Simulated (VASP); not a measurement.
Runs of VASP 6.6.1 on Se. The structure is that of space group Im-3m (No. 229), or close to it. The cells are those of the table. This isn't the form of Se at room conditions, which is trigonal, of chains.

```csv
task,cell,gap on the mesh (eV),pressure (GPa)
relaxation of cell and atoms,"relaxed to 250 GPa from a = 2.337 Å, angles 109.5°, 1 atom",none,250.0
relaxation of cell and atoms,"relaxed to 75 GPa from a = 2.579 Å, angles 109.5°, 1 atom",none,75.0
relaxation of cell and atoms,"relaxed to 187.5 GPa from a = 2.482 Å, angles 109.5°, 1 atom",none,187.5
single point,"a = 2.722 Å, angles 109.5°, 1 atom",none,(a)
relaxation of cell and atoms,"relaxed to 75 GPa from a = 2.482 Å, angles 109.5°, 1 atom",none,75.0
single point,"a = 2.579 Å, angles 109.5°, 1 atom",none,76.1
single point,"a = 2.399 Å, angles 109.5°, 1 atom",none,191.0
```

Alike in all rows: level PBEsol; potentials or basis VASP PAW PBE potentials, release 64 (Se); no spin polarisation; k mesh 20 × 20 × 20; cutoff (eV) 500; smearing gaussian 0.1 eV.

Question: Fill in the values left out.

Answer: (a) 30.4.

Caveats: the PAW data sets were made with another functional, which shifts forces and pressure a little; the cell is relaxed towards a set pressure, so the run minimises the enthalpy, not the energy (at least some runs); the cell stands under pressure (at least some runs).

A k mesh can miss the band edges, and the runs leave out spin-orbit coupling on Se.

A gap of «none» marks levels without a gap at the run's occupations.

Wall-clock times: PBEsol single point (3 runs), 13 to 20 s each; PBEsol cell relaxation (4 runs), 34 s to 1.9 min each. They ran on one MPI rank of Intel Xeon (Emerald Rapids) or Intel Xeon 8481C. Launch command: `mpirun -np 1 vasp_std > vasp.out`. This isn't a like-for-like benchmark. The hosts were shared, so the times are rough.
